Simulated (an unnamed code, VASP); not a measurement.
Given: the input of a run of VASP 6.6.1 on MgS.

The input POSCAR:

```
MgS
1.0
    0.0667560700      2.5184650300      2.7068920500
    3.0521833800      0.1936562600      2.5799918600
    3.3922924900      2.7316739500     -0.1464528500
Mg S
1 1
Direct
    0.9960441600      0.0048933100      0.0057007100
    0.7539558400      0.7451066900      0.7442992900
```

INCAR.step1

```
SYSTEM = MgS
PREC = Accurate
ENCUT = 520
EDIFF = 1E-5
ISMEAR = -1
SIGMA = 0.05
LREAL = .FALSE.
LASPH = .TRUE.
NELM = 100
ALGO = Normal
ISIF = 2
LWAVE = .TRUE.
LCHARG = .FALSE.
NBANDS = 11
GGA = PE
```

The input INCAR.step2:

```
SYSTEM = MgS
PREC = Accurate
ENCUT = 520
EDIFF = 1E-7
ISMEAR = -1
SIGMA = 0.05
LREAL = .FALSE.
LASPH = .TRUE.
NELM = 100
ALGO = Normal
ISIF = 2
LWAVE = .FALSE.
LCHARG = .FALSE.
GGA = PE
LHFCALC = .TRUE.
AEXX = 0.25
HFSCREEN = 0.6
PRECFOCK = Normal
NBANDS = 11
ISTART = 1
```

File KPOINTS:

```
regular mesh
0
G
  5 5 4
  0 0 0
```

Potentials or basis: VASP PAW PBE potentials, release 64 (Mg, S).

Command:

```bash
$ cat potpaw_PBE.64/Mg/POTCAR potpaw_PBE.64/S/POTCAR > POTCAR
$ cp INCAR.step1 INCAR
$ mpirun -np 1 vasp_std > vasp.out
$ cp INCAR.step2 INCAR
$ mpirun -np 1 vasp_std > vasp.out
```

Set up the same calculation for the unnamed code. Potentials there: unnamed-code PAW.

As run (the cutoff follows the program's own potentials):

The input input:

```
crystal:
  lattice:
    - [0.06675607, 2.51846503, 2.70689205]
    - [3.05218338, 0.19365626, 2.57999186]
    - [3.39229249, 2.73167395, -0.14645285]
  atoms:
    - { symbol: Mg, position: [0.99604416, 0.00489331, 0.00570071] }
    - { symbol: S, position: [0.75395584, 0.74510669, 0.74429929] }
hamiltonian:
  xc: { exchange: pbe, correlation: pbe, exx: { coeff: 0.25, omega: 0.6 } }
  pseudopotentials: { kind: paw }
kpoints:
  mp_grid: { grid: [5, 5, 4] }
scf:
  occupations: { method: fermi_dirac, width: 0.05 }
output:
  forces: true
  stress: true
  eigenvalues: true
```

Both were run:

|  | VASP | unnamed code | unnamed code less VASP |
| --- | --- | --- | --- |
| gap on the k mesh at the Fermi level (eV) | 3.13 | 3.15 | +0.016 |
| least direct gap on the mesh (eV) | 3.22 | 3.23 | +0.017 |
| pressure (GPa) | 4.0 | 4.1 | +0.13 |
| traceless stress, the component that is largest in VASP (GPa) | -8.54 | -8.52 | +0.019 |
| rms of the force components (eV/Å) | 1.022 | 1.022 | -0.0001 |

VASP's potentials were made for PBE, not for PBE-based screened hybrid. Atom by atom the forces differ by 0.001 eV/Å (rms over components). With one functional, cell and mesh, what is left measures potentials, basis and numerics. VASP's potentials hold 8 valence electrons a cell and the unnamed code's 16, so a difference there can come from the potentials and not from the codes.

The k mesh is coarse, so the values compare programs but aren't converged. Noted on the unnamed code's run: odd divisions of the mesh miss points on the zone boundary, where band edges often lie, so the gap on the mesh can be too wide.

Cost of the runs:

|  | VASP | unnamed code |
| --- | --- | --- |
| wall time | not given | 12 s |
| run on | 1 core | 2 threads |
| processor | Intel Xeon 6975P-C (Granite Rapids) | AMD EPYC 7R13 (Zen 3) |
| GPUs | none | 1 NVIDIA H100 GPU |
| launch command | `mpirun -np 1 vasp_std > vasp.out` | not recorded |

Each run was timed once on a host shared with other jobs, which can slow it. A time includes anything else that the run computed. The unnamed code was a development build.
